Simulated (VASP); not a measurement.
A run of VASP 6.6.1 is set up as follows.

File POSCAR:

```
Ti
1.0
    3.0238708510      0.0000000000      0.0000000000
   -1.5119354255      2.6187489748      0.0000000000
    0.0000000000      0.0000000000      4.5527414333
Ti
2
Direct
    0.3333333333      0.6666666667      0.2500000000
    0.6666666667      0.3333333333      0.7500000000
```

File INCAR.step1:

```
PREC = Accurate
ENCUT = 520
ISMEAR = 0
SIGMA = 0.1
LREAL = F
LASPH = T
NELM = 60
NBANDS = 19
GGA = PE
ALGO = Normal
EDIFF = 1E-4
LWAVE = T
LCHARG = F
```

Contents of INCAR.step2:

```
PREC = Accurate
ENCUT = 520
EDIFF = 1E-7
ISMEAR = 0
SIGMA = 0.1
LREAL = F
LASPH = T
NELM = 60
ALGO = Normal
ISIF = 2
LWAVE = F
LCHARG = F
METAGGA = R2SCAN
LMIXTAU = T
NBANDS = 19
ISTART = 1
```

KPOINTS

```
Automatic mesh
0
Gamma
  24 24 12
```

Potentials or basis: VASP PAW PBE potentials, release 64 (Ti_sv).

Run with:

```bash
$ cat potpaw_PBE.64/Ti_sv/POTCAR > POTCAR
$ cp INCAR.step1 INCAR
$ mpirun -np 1 vasp_std > vasp.out
$ cp INCAR.step2 INCAR
$ mpirun -np 1 vasp_std > vasp.out
```

Task: Predict the pressure.

Result: -4.1 GPa.

Task: Estimate the band gap on the k mesh.

Result: Zero (bands 12 and 13 overlap by 1.21 eV).

Stress tensor (GPa, compression positive):
```
-5.93  0.00  0.00
 0.00 -5.93  0.00
 0.00  0.00 -0.48
```

Caveat: the cell differs from its parent crystal (biaxial strain in the a-b plane: +3.0 %); the stress differs along the axes, from -6 to -0 GPa; the PAW data sets were made with another functional, which shifts forces and pressure a little.

Time and hardware: the r2SCAN single point behind this (2 atoms in its input) took 19 min of wall time on one MPI rank of Intel Xeon 8259CL. The host was shared, so the time is rough.
